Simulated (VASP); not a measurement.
Crystal: HfN.

```xyz
2
Lattice="0.0000 2.2560 2.2560 2.2560 0.0000 2.2560 2.2560 2.2560 0.0000" Properties=species:S:1:pos:R:3 pbc="T T T"
Hf    0.0000    0.0000    0.0000
N     2.2560    2.2560    2.2560
```

| Item | Value |
| --- | --- |
| Program | VASP 6.6.1 |
| Task | relaxation of cell and atoms |
| Functional | BLYP |
| Dispersion | D4 |
| Potentials or basis | VASP PAW PBE potentials, release 64 (Hf_pv, N) |
| Cutoff | 600 eV |
| k mesh | 10 × 10 × 10 |
| Occupations | fermi-dirac, width 0.05 eV |
| Spin | no spin polarisation |

At the start: pressure 4.2 GPa; volume 11.48 Å³/atom.

Q: Where does the relaxation end?

A: Over 3 steps the energy falls by 2.3 meV/atom and the volume is 11.66 Å³/atom (+1.6 %); space group Fm-3m (No. 225, to 0.1 Å) before and after.

The path:
```
step  energy change (eV)  largest force (eV/Å)  pressure (GPa)  volume (Å³)
   1              0.0000                0.0000            4.23        22.96
   2              0.0103                0.0000           -7.01        23.99
   3             -0.0046                0.0000           -0.03        23.32
```

Final structure:
```yaml
crystal:
  lattice:
    - [0.00000, 2.26774, 2.26774]
    - [2.26774, 0.00000, 2.26774]
    - [2.26774, 2.26774, 0.00000]
  atoms:
    - { symbol: Hf, position: [0.00000, 0.00000, 0.00000] }
    - { symbol: N, position: [0.50000, 0.50000, 0.50000] }
```

Caveat: the PAW data sets were made with another functional, which shifts forces and pressure a little; an odd number of electrons without spin polarisation forces a metal; a magnetic or distorted state may lie lower.

Cost: the BLYP+D4 cell relaxation behind this (2 atoms in its input) took 48 s of wall time on one MPI rank of Intel Xeon Platinum 8488C (Sapphire Rapids). Launch command: `mpirun -np 1 vasp_std > vasp.out`. The host was shared, so the time is rough.
